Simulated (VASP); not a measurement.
Here is a VASP 6.6.1 calculation.

File INCAR:

```
SYSTEM = Sc
PREC     = Accurate       ! precision mode
ENCUT    = 500            ! plane-wave cutoff, eV
EDIFF    = 1E-7           ! SCF threshold, eV
ISMEAR   = -1             ! smearing method
SIGMA    = 0.1            ! smearing width, eV
LREAL    = .FALSE.        ! projectors in reciprocal space
LASPH    = .TRUE.         ! aspherical terms in the spheres
NELM     = 120            ! most SCF steps
ALGO     = Normal         ! electronic algorithm
ISIF     = 3              ! what is computed and relaxed
LWAVE    = .FALSE.        ! write WAVECAR
LCHARG   = .FALSE.        ! write CHGCAR
GGA      = RE             ! functional
IBRION   = 2              ! ionic algorithm
NSW      = 80             ! ionic steps
EDIFFG   = -0.01          ! ionic threshold
GGA_COMPAT= .FALSE.      
NELMIN   = 4
```

File KPOINTS:

```
regular mesh
0
G
  12 12 12
  0 0 0
```

POSCAR

```
Sc
1.0
   -1.8420678645      1.8420678645      1.8420678645
    1.8420678645     -1.8420678645      1.8420678645
    1.8420678645      1.8420678645     -1.8420678645
Sc
1
Direct
    0.0000000000      0.0000000000      0.0000000000
```

Potentials or basis: VASP PAW PBE potentials, release 64 (Sc_sv).

The run is started by

```console
$ cat potpaw_PBE.64/Sc_sv/POTCAR > POTCAR
$ mpirun -np 1 vasp_std > vasp.out
```

Problem. Predict the band gap on the k mesh.

Solution. Zero (an odd number of electrons rules out a gap without spin polarisation).

Problem. Predict the space group after relaxing (to 0.1 Å).

Solution. Im-3m (No. 229).

Final structure:
```cif
data_structure
_symmetry_space_group_name_H-M 'P 1'
_symmetry_Int_Tables_number 1
_cell_length_a 3.2193
_cell_length_b 3.2193
_cell_length_c 3.2193
_cell_angle_alpha 109.471
_cell_angle_beta 109.471
_cell_angle_gamma 109.471
_cell_volume 25.68
loop_
_atom_site_label
_atom_site_type_symbol
_atom_site_fract_x
_atom_site_fract_y
_atom_site_fract_z
_atom_site_occupancy
Sc1 Sc 0.00000 0.00000 0.00000 1
```

Timing: the revPBE cell relaxation behind this took 19 s on one MPI rank of Intel Xeon Platinum 8259CL (Skylake/Cascade Lake). The host was shared, so the time is rough.
